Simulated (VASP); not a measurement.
# Zr2Si4GePd (F-43m) in VASP: single point with PBE

Aim: the single point of Zr2Si4GePd with PBE.

Everything below comes from runs of VASP 6.6.1. Logs are shortened: lines on timing, memory, paths and dates and some standing lists are left out, and cuts for length are marked.

**1. The cell of the first run**

It takes space group F-43m (No. 216, cubic). The conventional cell has a = 10.613 Å, b = 10.613 Å, c = 10.613 Å, α = 90.00°, β = 90.00°, γ = 90.00°. Zr (site symmetry -43m) has 4 Si at 2.43 Å within 3.2 Å. Zr (site symmetry -43m) has 12 Si at 4.38 Å and 4 Ge at 4.60 Å and 4 Pd at 4.60 Å and 6 Zr at 5.31 Å within 5.7 Å. Si (site symmetry 3m) has 1 Pd at 2.17 Å and 1 Zr at 2.43 Å within 2.9 Å. Ge (site symmetry -43m) has 12 Si at 4.42 Å and 8 Zr at 4.60 Å and 6 Pd at 5.31 Å within 5.8 Å. Pd (site symmetry -43m) has 4 Si at 2.17 Å within 2.9 Å.

The cell was generated, and may not be a known phase.

**2. Single point, PBE**

Contents of INCAR:

```
PREC = Accurate ; ENCUT = 500
EDIFF = 1E-6 ; ISMEAR = 0
SIGMA = 0.2 ; LREAL = F
LASPH = T ; NELM = 120
ALGO = Normal ; ISIF = 2
LWAVE = F ; LCHARG = F
GGA = PE ; NBANDS = 42
GGA_COMPAT = F
```

Contents of KPOINTS:

```
Automatic mesh
0
Gamma
  3 3 3
```

Contents of POSCAR:

```
Zr2Si4GePd
1.0
    0.0000000000      5.3064569157      5.3064569157
    5.3064569157      0.0000000000      5.3064569157
    5.3064569157      5.3064569157      0.0000000000
Zr Si Ge Pd
2 4 1 1
Direct
    0.0000000000      0.0000000000      0.0000000000
    0.5000000000      0.5000000000      0.5000000000
    0.1322218728      0.1322218728      0.1322218728
    0.1322218728      0.1322218728      0.6033343815
    0.1322218728      0.6033343815      0.1322218728
    0.6033343815      0.1322218728      0.1322218728
    0.7500000000      0.7500000000      0.7500000000
    0.2500000000      0.2500000000      0.2500000000
```

Potentials or basis: VASP PAW PBE potentials, release 64 (Zr_sv, Si, Ge_d, Pd).

On the command line:

```
$ cat potpaw_PBE.64/Zr_sv/POTCAR potpaw_PBE.64/Si/POTCAR potpaw_PBE.64/Ge_d/POTCAR potpaw_PBE.64/Pd/POTCAR > POTCAR
$ mpirun -np 1 vasp_std > vasp.out
```

OUTCAR:

```text
PREC = Accurate
   ENCUT = 500
   EDIFF = 1E-6
   ISMEAR = 0
   LREAL = F
   LASPH = T
   NELM = 120
   ISIF = 2
   GGA = PE

 ion  position               nearest neighbor table
   1  0.000  0.000  0.000-   3 2.43   4 2.43   5 2.43   6 2.43
   2  0.500  0.500  0.500-
   3  0.132  0.132  0.132-   8 2.17   1 2.43
   4  0.132  0.132  0.603-   8 2.17   1 2.43
   5  0.132  0.603  0.132-   8 2.17   1 2.43
   6  0.603  0.132  0.132-   8 2.17   1 2.43
   7  0.750  0.750  0.750-
   8  0.250  0.250  0.250-   4 2.17   5 2.17   6 2.17   3 2.17

  LATTYP: Found a face centered cubic cell.
 ALAT       =    10.6129138314

  Lattice vectors:

 A1 = (   0.0000000000,   5.3064569157,   5.3064569157)
 A2 = (   5.3064569157,   0.0000000000,   5.3064569157)
 A3 = (   5.3064569157,   5.3064569157,   0.0000000000)

Analysis of symmetry for initial positions (statically):
=====================================================================
 Subroutine PRICEL returns:
 Original cell was already a primitive cell.

 Routine SETGRP: Setting up the symmetry group for a
 face centered cubic supercell.

 Subroutine GETGRP returns: Found 24 space group operations
 (whereof 24 operations were pure point group operations)
 out of a pool of 48 trial point group operations.

The static configuration has the point symmetry T_d .

Analysis of symmetry for dynamics (positions and initial velocities):
=====================================================================
 Subroutine PRICEL returns:
 Original cell was already a primitive cell.

 Routine SETGRP: Setting up the symmetry group for a
 face centered cubic supercell.

 Subroutine GETGRP returns: Found 24 space group operations
 (whereof 24 operations were pure point group operations)
 out of a pool of 48 trial point group operations.

The dynamic configuration has the point symmetry T_d .

 Subroutine INISYM returns: Found 24 space group operations
 (whereof 24 operations are pure point group operations),
 and found     1 'primitive' translations

----------------------------------------------------------------------------------------

                                     Primitive cell

  volume of cell :     298.8436

  direct lattice vectors                    reciprocal lattice vectors
     0.000000000  5.306456916  5.306456916    -0.094224830  0.094224830  0.094224830
     5.306456916  0.000000000  5.306456916     0.094224830 -0.094224830  0.094224830
     5.306456916  5.306456916  0.000000000     0.094224830  0.094224830 -0.094224830

  length of vectors
     7.504463338  7.504463338  7.504463338     0.163202193  0.163202193  0.163202193

  position of ions in fractional coordinates (direct lattice)
     0.000000000  0.000000000  0.000000000
     0.500000000  0.500000000  0.500000000
     0.132221873  0.132221873  0.132221873
     0.132221873  0.132221873  0.603334381
     0.132221873  0.603334381  0.132221873
     0.603334381  0.132221873  0.132221873
     0.750000000  0.750000000  0.750000000
     0.250000000  0.250000000  0.250000000

  ion indices of the primitive-cell ions
   primitive index   ion index
                 1           1
                 2           2
                 3           3
                 4           4
                 5           5
                 6           6
                 7           7
                 8           8

----------------------------------------------------------------------------------------

 KPOINTS: Automatic mesh

Automatic generation of k-mesh.
 Grid dimensions read from file:
 generate k-points for:    3    3    3

 Generating k-lattice:

  Cartesian coordinates                     Fractional coordinates (reciprocal lattice)
    -0.031408277  0.031408277  0.031408277     0.333333333  0.000000000  0.000000000
     0.031408277 -0.031408277  0.031408277     0.000000000  0.333333333  0.000000000
     0.031408277  0.031408277 -0.031408277     0.000000000  0.000000000  0.333333333

  Length of vectors
     0.054400731  0.054400731  0.054400731

  Shift w.r.t. Gamma in fractional coordinates (k-lattice)
     0.000000000  0.000000000  0.000000000

 Subroutine IBZKPT returns following result:
 ===========================================

 Found      4 irreducible k-points:

 Following reciprocal coordinates:
            Coordinates               Weight
  0.000000  0.000000  0.000000      1.000000
  0.333333  0.000000  0.000000      8.000000
  0.333333  0.333333  0.000000      6.000000
 -0.333333  0.333333  0.000000     12.000000
   k-points           NKPTS =      4   k-points in BZ     NKDIM =      4   number of bands    NBANDS=     42
   number of dos      NEDOS =    301   number of ions     NIONS =      8
   total plane-waves  NPLWV = 175616
   dimension x,y,z NGX =    56 NGY =   56 NGZ =   56
   dimension x,y,z NGXF=   112 NGYF=  112 NGZF=  112
   ions per type =               2   4   1   1
   NGX,Y,Z   is equivalent  to a cutoff of  12.41, 12.41, 12.41 a.u.
   NGXF,Y,Z  is equivalent  to a cutoff of  24.81, 24.81, 24.81 a.u.
 SYSTEM =  unknown system
   PREC   = accura    normal or accurate (medium, high low for compatibility)
   ISTART =      0    job   : 0-new  1-cont  2-samecut
   ICHARG =      2    charge: 1-file 2-atom 10-const
   ISPIN  =      1    spin polarized calculation?
   LNONCOLLINEAR =      F non collinear calculations
   LSORBIT =      F    spin-orbit coupling
   LASPH  =      T    aspherical Exc in radial PAW
   ENCUT  =  500.0 eV  36.75 Ry    6.06 a.u.  13.68 13.68 13.68*2*pi/ulx,y,z
   NELM   =    120;   NELMIN=  2; NELMDL= -5     # of ELM steps
   EDIFF  = 0.1E-05   stopping-criterion for ELM
   LREAL  =      F    real-space projection
   EDIFFG = 0.1E-04   stopping-criterion for IOM
   NSW    =      0    number of steps for IOM
   IBRION =     -1    ionic relax: 0-MD 1-quasi-New 2-CG
   NFREE  =      0    steps in history (QN), initial steepest desc. (CG)
   ISIF   =      2    stress and relaxation
   ISYM   =      2    0-nonsym 1-usesym 2-fastsym
   POTIM  = 0.5000    time-step for ionic-motion
   TEBEG  =    0.0;   TEEND  =   0.0 temperature during run
   PSTRESS=    0.0 pullay stress
   NELECT =      64.0000    total number of electrons
   NUPDOWN=      -1.0000    fix difference up-down
   EMIN   =  10.00;   EMAX   =-10.00  energy-range for DOS
   EFERMI =   0.00;   METHOD = LEGACY
   ISMEAR =     0;   SIGMA  =   0.20  broadening in eV -4-tet -1-fermi 0-gaus
   EFERMI_NEDOS =   21; number of points for ismear=-14 and -15
   IALGO  =     38    algorithm
   IMIX   =      4    mixing-type and parameters
     AMIX     =   0.40;   BMIX     =  1.00
     AMIX_MAG =   1.60;   BMIX_MAG =  1.00
  volume/ion in A,a.u.               =      37.36       252.09
  Fermi-wavevector in a.u.,A,eV,Ry     =   0.979460  1.850912 13.052647  0.959343
  Thomas-Fermi vector in A             =   2.110315
   LORBIT       =      0    0 simple, 1 ext, 2 COOP (PROOUT), +10 PAW based schemes
   GGA     = PE    functional components
   LHFCALC =     F    Hartree Fock is set to
   AEXX    =    0.0000 exact exchange contribution
   IVDW    =     0    specifies the selected vdW correction
   LEPSILON=     F    determine dielectric tensor
   LRPA    =     F    only Hartree local field effects (RPA)
 non-spin polarized calculation
 Gauss-broadening in eV      SIGMA  =   0.20
  energy-cutoff  :      500.00
  volume of cell :      298.84
 maximum number of plane-waves:      7631
   NGX = 27   NGY = 27   NGZ = 27

 number of electron      64.0000005 magnetization

 Free energy of the ion-electron system (eV)
  ---------------------------------------------------
  ext. energy  EPLUGINS =         0.00000000
  ---------------------------------------------------
  free energy    TOTEN  =       -35.24115276 eV

  energy without entropy =      -35.10034498  energy(sigma->0) =      -35.17074887

 E-fermi :   2.1584     XC(G=0):  -7.8101

 val. band max:        2.0658502832   @ k =   0.0000   0.0000   0.0000
 cond. band min:       2.3477061425   @ k =   0.3333   0.0000   0.0000
 fundamental gap:      0.2818558592
 Fermi energy:         2.1584426686

 k-point     1 :       0.0000    0.0000    0.0000
  band No.  band energies     occupation
      1     -48.8557      2.00000
      2     -45.8717      2.00000
      3     -26.7884      2.00000
      4     -26.7884      2.00000
      5     -26.7884      2.00000
      6     -24.0839      2.00000
[... 34 lines left out ...]
     41       3.0230      0.00000
     42       4.0906      0.00000

 k-point     2 :       0.3333    0.0000    0.0000
  band No.  band energies     occupation
      1     -48.8557      2.00000
      2     -45.8717      2.00000
      3     -26.7884      2.00000
      4     -26.7884      2.00000
      5     -26.7884      2.00000
      6     -24.0839      2.00000
[... 34 lines left out ...]
     41       3.5422      0.00000
     42       4.1264      0.00000

 k-point     3 :       0.3333    0.3333    0.0000
  band No.  band energies     occupation
      1     -48.8557      2.00000
      2     -45.8717      2.00000
      3     -26.7884      2.00000
      4     -26.7884      2.00000
      5     -26.7884      2.00000
      6     -24.0839      2.00000
[... 34 lines left out ...]
     41       3.5137      0.00000
     42       3.5419      0.00000

 k-point     4 :      -0.3333    0.3333    0.0000
  band No.  band energies     occupation
      1     -48.8557      2.00000
      2     -45.8717      2.00000
      3     -26.7884      2.00000
      4     -26.7884      2.00000
      5     -26.7884      2.00000
      6     -24.0839      2.00000
[... 34 lines left out ...]
     41       3.5744      0.00000
     42       3.8549      0.00000

------------------------ aborting loop because EDIFF is reached ----------------------------------------

  FORCE on cell =-STRESS in cart. coord.  units (eV):
  Direction    XX          YY          ZZ          XY          YZ          ZX
  --------------------------------------------------------------------------------------
  -------------------------------------------------------------------------------------
  Total       -0.4147539     -0.4147539     -0.4147539     -0.0000000      0.0000000      0.0000000
  in kB       -2.2236023     -2.2236023     -2.2236023     -0.0000000      0.0000000      0.0000000
  external PRESSURE =      -2.2236023 kB  Pullay stress =       0.0000000 kB

 VOLUME and BASIS-vectors are now :
 -----------------------------------------------------------------------------
  energy-cutoff  :      500.00
  volume of cell :      298.84
      direct lattice vectors                 reciprocal lattice vectors
     0.000000000  5.306456916  5.306456916    -0.094224830  0.094224830  0.094224830
     5.306456916  0.000000000  5.306456916     0.094224830 -0.094224830  0.094224830
     5.306456916  5.306456916  0.000000000     0.094224830  0.094224830 -0.094224830

 POSITION                                       TOTAL-FORCE (eV/Angst)
 -----------------------------------------------------------------------------------
      0.00000      0.00000      0.00000        -0.000000     -0.000000      0.000000
      5.30646      5.30646      5.30646        -0.000000     -0.000000     -0.000000
      1.40326      1.40326      1.40326        -0.010282     -0.010282     -0.010282
      3.90320      3.90320      1.40326         0.010282      0.010282     -0.010282
      3.90320      1.40326      3.90320         0.010282     -0.010282      0.010282
      1.40326      3.90320      3.90320        -0.010282      0.010282      0.010282
      7.95969      7.95969      7.95969        -0.000000      0.000000     -0.000000
      2.65323      2.65323      2.65323         0.000000      0.000000      0.000000
 -----------------------------------------------------------------------------------
    total drift:                                0.000001      0.000001      0.000001

  FREE ENERGIE OF THE ION-ELECTRON SYSTEM (eV)
  ---------------------------------------------------
  free  energy   TOTEN  =       -35.2411527621 eV

  energy  without entropy=      -35.1003449842  energy(sigma->0) =      -35.17074887
```

It took 2.2 min on 1 thread of Intel Xeon 8481C, shared host; peak memory 0.44 GiB.

What came out:

| Property | Result |
| --- | --- |
| Free energy | -35.2412 eV |
| Pressure | -0.2 GPa |
| Largest force | 0.018 eV/Å |
| Band gap on the k mesh | 0.01 eV (least direct gap 0.07 eV) |

Forces on the atoms (eV/Å):
```
Zr   0.000  0.000  0.000
Zr   0.000  0.000  0.000
Si  -0.010 -0.010 -0.010
Si   0.010  0.010 -0.010
Si   0.010 -0.010  0.010
Si  -0.010  0.010  0.010
Ge   0.000  0.000  0.000
Pd   0.000  0.000  0.000
```

Caveat: the smearing spreads over this small gap; an odd mesh through Γ misses points on the zone boundary, where band edges can lie.

The gap in the log of VASP goes by the Fermi energy; the results here count the filled bands.